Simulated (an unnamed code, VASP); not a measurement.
Li3Tl2B: VASP beside the unnamed code

```
Li Tl B
1.0
     2.14995   -2.80117    4.59185
     2.15184   -2.81848   -4.60156
     4.32433    5.63832    0.00900
Li Tl B
6 4 2
Direct
  0.89514 0.89501 0.10535
  0.39623 0.39405 0.60531
  0.60401 0.60546 0.39457
  0.10478 0.10511 0.89480
  0.49958 0.50031 0.99990
  0.99991 0.00008 0.49998
  0.00416 0.49531 0.24964
  0.50540 0.99541 0.75048
  0.49493 0.00484 0.25020
  0.99590 0.50461 0.74977
  0.24959 0.25009 0.25008
  0.75038 0.74972 0.74992
```

Change from the starting cell: cell x2, atoms moved at random (sigma 0.05 Å) and cell strained at random (1.5 %), then relaxed without symmetry.

Alike in both runs: functional PBE; k mesh 4 × 4 × 4; occupations gaussian, width 0.2 eV; no spin polarisation.

The unnamed code relaxed the structure, and its values are those at the end. VASP's run is a single point on that final structure, the one shown.

|  | VASP | unnamed code |
| --- | --- | --- |
| version | VASP 6.6.1 | unnamed code |
| potentials or method | VASP PAW PBE potentials, release 64 (Li_sv, Tl_d, B) | scalar-relativistic, plane waves, PAW |
| plane-wave cutoff (eV) | 520 | 420 |
| valence electrons in the cell | 76 | 76 |

VASP gave:

| Property | Result |
| --- | --- |
| gap on the k mesh at the Fermi level (eV) | none |
| rms of the force components (eV/Å) | 0.003 |

**Question.** Which values does the unnamed code return?

**Answer.** gap on the k mesh at the Fermi level (eV): none; rms of the force components (eV/Å): 0.002.

A gap of «none» marks a metal or a gap that the smearing closes.

Neither program's run includes spin-orbit coupling. Noted on VASP's run: the cutoff is under 1.25 times that of the potentials, so the pressure is a little rough.

Cost of the runs:

- unnamed code: 5.1 min of wall time on 1 thread of an Intel Xeon at 2.5 GHz (Skylake/Cascade Lake), started by `dft run input.yaml --threads 1 --pin off --max-ram 2560MiB --backend cpu --events-out ev --progress --plain --runs-dir out`.

Each time is that of a single run on a shared host, so it is rough. The unnamed code's time covers its whole relaxation, of 5 steps. The unnamed code was a development build. These times show the scale of the cost.
